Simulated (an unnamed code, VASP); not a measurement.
# Ir in VASP and in the unnamed code

INCAR

```
SYSTEM = Ir
PREC     = Accurate       ! precision mode
ENCUT    = 560            ! plane-wave cutoff, eV
EDIFF    = 1E-6           ! SCF threshold, eV
ISMEAR   = 0              ! smearing method
SIGMA    = 0.15           ! smearing width, eV
LREAL    = .False.        ! projectors in reciprocal space
LASPH    = .True.         ! aspherical terms in the spheres
NELM     = 120            ! most SCF steps
ALGO     = Normal         ! electronic algorithm
ISIF     = 2              ! what is computed and relaxed
LWAVE    = .False.        ! write WAVECAR
LCHARG   = .False.        ! write CHGCAR
GGA      = CA             ! functional
NBANDS   = 14             ! bands
GGA_COMPAT= .False.
```

The input KPOINTS:

```
regular mesh
0
Gamma
  20 20 20
  0 0 0
```

The input POSCAR:

```
Ir
1.0
   -0.0523986334      1.8530062193      1.8530062193
    1.8530062193     -0.0523986334      1.8530062193
    1.9054048527      1.9054048527     -0.1047972669
Ir
1
Direct
    0.0000000000      0.0000000000      0.0000000000
```

Input for the unnamed code:

```yaml
crystal:
  lattice:
    - [-0.0523986334, 1.8530062193, 1.8530062193]
    - [1.8530062193, -0.0523986334, 1.8530062193]
    - [1.9054048527, 1.9054048527, -0.1047972669]
  atoms:
    - { symbol: Ir, position: [0.0, 0.0, 0.0] }
basis:
  ecutwfc: 420
kpoints:
  mp_grid: { grid: [20, 20, 20] }
hamiltonian:
  xc: lda
scf:
  occupations: { method: gaussian, width: 0.15 }
output:
  forces: true
  stress: true
  eigenvalues: true
```

Change from the starting cell: engineering shear strain xz -0.0550, engineering shear strain yz -0.0550.

Alike in both runs: task single point; functional LDA; k mesh 20 × 20 × 20; occupations gaussian, width 0.15 eV; no spin polarisation.

```csv
,VASP,unnamed code
version,VASP 6.6.1,unnamed code
potentials or method,"VASP PAW LDA potentials, release 64 (Ir_sv_GW)","scalar-relativistic, plane waves, PAW"
plane-wave cutoff (eV),560,420
valence electrons in the cell,17,17
```

VASP gave:

```
gap on the k mesh at the Fermi level (eV)                     : none
pressure (GPa)                                                : 3.0
traceless stress, the component that is largest in VASP (GPa) : 16.37
```

Which values does the unnamed code return?

gap on the k mesh at the Fermi level (eV): none; pressure (GPa): 3.3; traceless stress, the component that is largest in VASP (GPa): 16.32.

LDA's correlation is that of Perdew and Zunger in VASP and of Perdew and Wang (1992) in the unnamed code. A gap of «none» marks a metal or a gap that the smearing closes.

Neither program's run includes spin-orbit coupling.

Cost of the runs:

- unnamed code: 18 s of wall time on 1 thread of an AMD EPYC 7R43 (Zen 3), started by `dft run input.yaml --threads 1 --pin off --max-ram 2048MiB --backend cpu --events-out ev --progress --plain --runs-dir out`.

Each run was timed once on a shared host, so it is rough. A run may also have computed things that aren't shown. The unnamed code was a development build.
